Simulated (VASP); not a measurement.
# Pb (I4_1/amd) in VASP: electric field gradients with LDA

Aim: the electric field gradients of Pb with LDA.

Program: VASP 6.6.1. These are calculated values, not measurements. Logs are shortened: lines on timing, memory, paths and dates and some standing lists are left out, and cuts for length are marked.

## 1. The cell of the first run

It takes space group I4_1/amd (No. 141, tetragonal). Conventional cell: a = 5.009 Å, b = 5.009 Å, c = 6.878 Å, α = 90.00°, β = 90.00°, γ = 90.00°. Within 4.0 Å of Pb (site symmetry -4m2) lie 4 Pb at 3.04 Å.

## 2. Electric field gradients, LDA (equal xx and yy strain of +3 %)

INCAR reads:

```
  PREC = Accurate
  ENCUT = 520
  EDIFF = 1E-8
  ISMEAR = -1
  SIGMA = 0.05
  LREAL = False
  LASPH = True
  NELM = 60
  ALGO = Normal
  ISIF = 2
  LWAVE = False
  LCHARG = False
  GGA = CA
  LEFG = True
  NBANDS = 21
```

KPOINTS reads:

```
regular mesh
0
Gamma
  8 8 8
```

POSCAR reads:

```
Pb
1.0
    0.0000000000      3.5421700572      3.4390000555
    3.5421700572      0.0000000000      3.4390000555
    3.5421700572      3.5421700572      0.0000000000
Pb
2
Direct
    0.0000000000      0.0000000000      0.0000000000
    0.2500000000      0.2500000000      0.2500000000
```

Potentials or basis: VASP PAW LDA potentials, release 64 (Pb_d).

Command:

```
> cat potpaw_LDA.64/Pb_d/POTCAR > POTCAR
> mpirun -np 1 vasp_std > vasp.out
```

OUTCAR:

```text
PREC = Accurate
   ENCUT = 520
   EDIFF = 1E-8
   ISMEAR = -1
   LREAL = False
   LASPH = True
   NELM = 60
   ISIF = 2
   GGA = CA

 ion  position               nearest neighbor table
   1  0.000  0.000  0.000-   2 3.04   2 3.04   2 3.04   2 3.04
   2  0.250  0.250  0.250-   1 3.04   1 3.04   1 3.04   1 3.04

  LATTYP: Found a body centered tetragonal cell.
 ALAT       =     5.0093849351
 C/A-ratio  =     1.3730228761

  Lattice vectors:

 A1 = (   0.0000000000,  -3.5421700572,  -3.4390000555)
 A2 = (   0.0000000000,   3.5421700572,  -3.4390000555)
 A3 = (   3.5421700572,   0.0000000000,   3.4390000555)

Analysis of symmetry for initial positions (statically):
=====================================================================
 Subroutine PRICEL returns:
 Original cell was already a primitive cell.

 Routine SETGRP: Setting up the symmetry group for a
 body centered tetragonal supercell.

 Subroutine GETGRP returns: Found 16 space group operations
 (whereof  8 operations were pure point group operations)
 out of a pool of 16 trial point group operations.

The static configuration has the point symmetry D_2d.
 The point group associated with its full space group is D_4h.

Analysis of symmetry for dynamics (positions and initial velocities):
=====================================================================
 Subroutine PRICEL returns:
 Original cell was already a primitive cell.

 Routine SETGRP: Setting up the symmetry group for a
 body centered tetragonal supercell.

 Subroutine GETGRP returns: Found 16 space group operations
 (whereof  8 operations were pure point group operations)
 out of a pool of 16 trial point group operations.

The dynamic configuration has the point symmetry D_2d.
 The point group associated with its full space group is D_4h.

 Subroutine INISYM returns: Found 16 space group operations
 (whereof  8 operations are pure point group operations),
 and found     1 'primitive' translations

----------------------------------------------------------------------------------------

                                     Primitive cell

  volume of cell :      86.2981

  direct lattice vectors                    reciprocal lattice vectors
     0.000000000  3.542170057  3.439000056    -0.141156407  0.141156407  0.145391100
     3.542170057  0.000000000  3.439000056     0.141156407 -0.141156407  0.145391100
     3.542170057  3.542170057  0.000000000     0.141156407  0.141156407 -0.145391100

  length of vectors
     4.936971754  4.936971754  5.009384935     0.246959176  0.246959176  0.246959176

  position of ions in fractional coordinates (direct lattice)
     0.000000000  0.000000000  0.000000000
     0.250000000  0.250000000  0.250000000

  ion indices of the primitive-cell ions
   primitive index   ion index
                 1           1
                 2           2

----------------------------------------------------------------------------------------

 KPOINTS: regular mesh

Automatic generation of k-mesh.
 Grid dimensions read from file:
 generate k-points for:    8    8    8

 Generating k-lattice:

  Cartesian coordinates                     Fractional coordinates (reciprocal lattice)
    -0.017644551  0.017644551  0.018173887     0.125000000  0.000000000  0.000000000
     0.017644551 -0.017644551  0.018173887     0.000000000  0.125000000  0.000000000
     0.017644551  0.017644551 -0.018173887    -0.000000000 -0.000000000  0.125000000

  Length of vectors
     0.030869897  0.030869897  0.030869897

  Shift w.r.t. Gamma in fractional coordinates (k-lattice)
     0.000000000  0.000000000  0.000000000

 Subroutine IBZKPT returns following result:
 ===========================================

 Found     59 irreducible k-points:

 Following reciprocal coordinates:
            Coordinates               Weight
  0.000000  0.000000  0.000000      1.000000
  0.125000 -0.000000  0.000000      8.000000
  0.250000 -0.000000  0.000000      8.000000
  0.375000 -0.000000  0.000000      8.000000
  0.500000 -0.000000  0.000000      4.000000
  0.125000  0.125000  0.000000      2.000000
[... 16 lines left out ...]
  0.250000  0.000000  0.125000     16.000000
  0.375000  0.000000  0.125000     16.000000
 [... further k-points ...]
   k-points           NKPTS =     59   k-points in BZ     NKDIM =     59   number of bands    NBANDS=     21
   number of dos      NEDOS =    301   number of ions     NIONS =      2
   total plane-waves  NPLWV =  64000
   dimension x,y,z NGX =    40 NGY =   40 NGZ =   40
   dimension x,y,z NGXF=    80 NGYF=   80 NGZF=   80
   ions per type =               2
   NGX,Y,Z   is equivalent  to a cutoff of  13.47, 13.47, 13.27 a.u.
   NGXF,Y,Z  is equivalent  to a cutoff of  26.94, 26.94, 26.55 a.u.
 SYSTEM =  unknown system
   PREC   = accura    normal or accurate (medium, high low for compatibility)
   ISTART =      0    job   : 0-new  1-cont  2-samecut
   ICHARG =      2    charge: 1-file 2-atom 10-const
   ISPIN  =      1    spin polarized calculation?
   LNONCOLLINEAR =      F non collinear calculations
   LSORBIT =      F    spin-orbit coupling
   LASPH  =      T    aspherical Exc in radial PAW
   ENCUT  =  520.0 eV  38.22 Ry    6.18 a.u.   9.18  9.18  9.31*2*pi/ulx,y,z
   NELM   =     60;   NELMIN=  2; NELMDL= -5     # of ELM steps
   EDIFF  = 0.1E-07   stopping-criterion for ELM
   LREAL  =      F    real-space projection
   EDIFFG = 0.1E-06   stopping-criterion for IOM
   NSW    =      0    number of steps for IOM
   IBRION =     -1    ionic relax: 0-MD 1-quasi-New 2-CG
   NFREE  =      0    steps in history (QN), initial steepest desc. (CG)
   ISIF   =      2    stress and relaxation
   ISYM   =      2    0-nonsym 1-usesym 2-fastsym
   POTIM  = 0.5000    time-step for ionic-motion
   TEBEG  =    0.0;   TEEND  =   0.0 temperature during run
   PSTRESS=    0.0 pullay stress
   NELECT =      28.0000    total number of electrons
   NUPDOWN=      -1.0000    fix difference up-down
   EMIN   =  10.00;   EMAX   =-10.00  energy-range for DOS
   EFERMI =   0.00;   METHOD = LEGACY
   ISMEAR =    -1;   SIGMA  =   0.05  broadening in eV -4-tet -1-fermi 0-gaus
   EFERMI_NEDOS =   21; number of points for ismear=-14 and -15
   IALGO  =     38    algorithm
   IMIX   =      4    mixing-type and parameters
     AMIX     =   0.40;   BMIX     =  1.00
     AMIX_MAG =   1.60;   BMIX_MAG =  1.00
  volume/ion in A,a.u.               =      43.15       291.18
  Fermi-wavevector in a.u.,A,eV,Ry     =   1.124934  2.125818 17.217864  1.265477
  Thomas-Fermi vector in A             =   2.261609
   LORBIT       =      0    0 simple, 1 ext, 2 COOP (PROOUT), +10 PAW based schemes
   GGA     = CA    functional components
   LHFCALC =     F    Hartree Fock is set to
   AEXX    =    0.0000 exact exchange contribution
   IVDW    =     0    specifies the selected vdW correction
   LEPSILON=     F    determine dielectric tensor
   LRPA    =     F    only Hartree local field effects (RPA)
 non-spin polarized calculation
  energy-cutoff  :      520.00
  volume of cell :       86.30
 maximum number of plane-waves:      2349
 NGX is ok and might be reduce to    40

 number of electron      27.9999996 magnetization

 Free energy of the ion-electron system (eV)
  ---------------------------------------------------
  ext. energy  EPLUGINS =         0.00000000
  ---------------------------------------------------
  free energy    TOTEN  =        -7.84236849 eV

  energy without entropy =       -7.83825046  energy(sigma->0) =       -7.84030948

 E-fermi :   3.5606     XC(G=0):  -8.5153

 val. band max:        3.5226551954   @ k =  -0.1250   0.1250   0.0000
 cond. band min:       3.5892390688   @ k =   0.1250  -0.0000   0.0000
 fundamental gap:      0.0665838734
 Fermi energy:         3.5605988899

 k-point     1 :       0.0000    0.0000    0.0000
  band No.  band energies     occupation
      1     -13.5238      2.00000
      2     -13.5089      2.00000
      3     -13.5089      2.00000
      4     -13.4469      2.00000
      5     -13.4405      2.00000
      6     -13.0799      2.00000
[... 13 lines left out ...]
     20      11.2868      0.00000
     21      11.2868      0.00000

 k-point     2 :       0.1250   -0.0000    0.0000
  band No.  band energies     occupation
      1     -13.5328      2.00000
      2     -13.5219      2.00000
      3     -13.5096      2.00000
      4     -13.4277      2.00000
      5     -13.4226      2.00000
      6     -13.1022      2.00000
[... 13 lines left out ...]
     20      10.6286      0.00000
     21      10.7448      0.00000
[... 487 lines left out ...]
      5     -13.3694      2.00000
      6     -13.1815      2.00000
[... 13 lines left out ...]
     20       9.8133      0.00000
     21      11.3552      0.00000

 k-point    24 :       0.3750    0.0000    0.1250
  band No.  band energies     occupation
      1     -13.5693      2.00000
      2     -13.5526      2.00000
      3     -13.4892      2.00000
      4     -13.3781      2.00000
      5     -13.3473      2.00000
      6     -13.1995      2.00000
[... 13 lines left out ...]
     20      10.7491      0.00000
     21      11.6475      0.00000

 [... further k-points ...]
[... 5 lines left out ...]
  --------------------------------------------------------------------------------------
  -------------------------------------------------------------------------------------
  Total       -1.3050319     -1.3050319     -1.0863529      0.0000000      0.0000000      0.0000000
  in kB      -24.2287333    -24.2287333    -20.1688217      0.0000000      0.0000000      0.0000000
  external PRESSURE =     -22.8754294 kB  Pullay stress =       0.0000000 kB

 VOLUME and BASIS-vectors are now :
 -----------------------------------------------------------------------------
  energy-cutoff  :      520.00
  volume of cell :       86.30
      direct lattice vectors                 reciprocal lattice vectors
     0.000000000  3.542170057  3.439000056    -0.141156407  0.141156407  0.145391100
     3.542170057  0.000000000  3.439000056     0.141156407 -0.141156407  0.145391100
     3.542170057  3.542170057  0.000000000     0.141156407  0.141156407 -0.145391100

 POSITION                                       TOTAL-FORCE (eV/Angst)
 -----------------------------------------------------------------------------------
      0.00000      0.00000      0.00000         0.000000      0.000000     -0.000000
      1.77109      1.77109      1.71950        -0.000000     -0.000000      0.000000
 -----------------------------------------------------------------------------------
    total drift:                               -0.000000      0.000000      0.000000

  FREE ENERGIE OF THE ION-ELECTRON SYSTEM (eV)
  ---------------------------------------------------
  free  energy   TOTEN  =        -7.8423684882 eV

  energy  without entropy=       -7.8382504642  energy(sigma->0) =       -7.84030948

 Electric field gradients (V/A^2)
---------------------------------------------------------------------
 ion       V_xx      V_yy      V_zz      V_xy      V_xz      V_yz
---------------------------------------------------------------------
   1     -10.811   -10.811    21.622     0.000     0.001     0.001
   2     -10.811   -10.811    21.622     0.000     0.001     0.001
---------------------------------------------------------------------

 Electric field gradients after diagonalization (V/A^2)
 (convention: |V_zz| > |V_xx| > |V_yy|)
----------------------------------------------------------------------
 ion       V_xx      V_yy      V_zz     asymmetry (V_yy - V_xx)/ V_zz
----------------------------------------------------------------------
   1     -10.812   -10.811    21.622       0.000
   2     -10.812   -10.811    21.622       0.000
----------------------------------------------------------------------

           NMR quadrupolar parameters

 Cq : quadrupolar parameter    Cq=e*Q*V_zz/h
 eta: asymmetry parameters     (V_yy - V_xx)/ V_zz
 Q  : nuclear electric quadrupole moment in mb (millibarn)
----------------------------------------------------------------------
 ion       Cq(MHz)       eta       Q (mb)
----------------------------------------------------------------------
   1       0.052       0.000       1.000
   2       0.052       0.000       1.000
----------------------------------------------------------------------
```

Run time: 3.7 min. Hardware: 1 thread of Intel Xeon 8259CL, shared host; peak memory 0.21 GiB.

Results:

* Free energy: -7.8424 eV
* Pressure: -2.3 GPa
* Band gap on the k mesh: zero (bands 14 and 15 overlap by 0.92 eV)
* Largest electric field gradient by atom: Pb +21.6 V/Å²

Stress tensor (GPa, compression positive):
```
-2.42  0.00  0.00
 0.00 -2.42  0.00
 0.00  0.00 -2.02
```

Electric field gradients, principal values (V/Å²):
| atom | least | middle | greatest (by size) |
| --- | --- | --- | --- |
| 1 Pb | -10.811 | -10.812 | 21.622 |
| 2 Pb | -10.811 | -10.812 | 21.622 |

Caveat: the cell differs from its parent crystal (equal xx and yy strain of +3 %); without QUAD_EFG the Cq values of the log hold for a quadrupole moment of 1 mb, not for the nuclei; spin-orbit coupling is left out, which moves the levels of the heavy elements.

The gap in the log of VASP goes by the Fermi energy; the results here count the filled bands.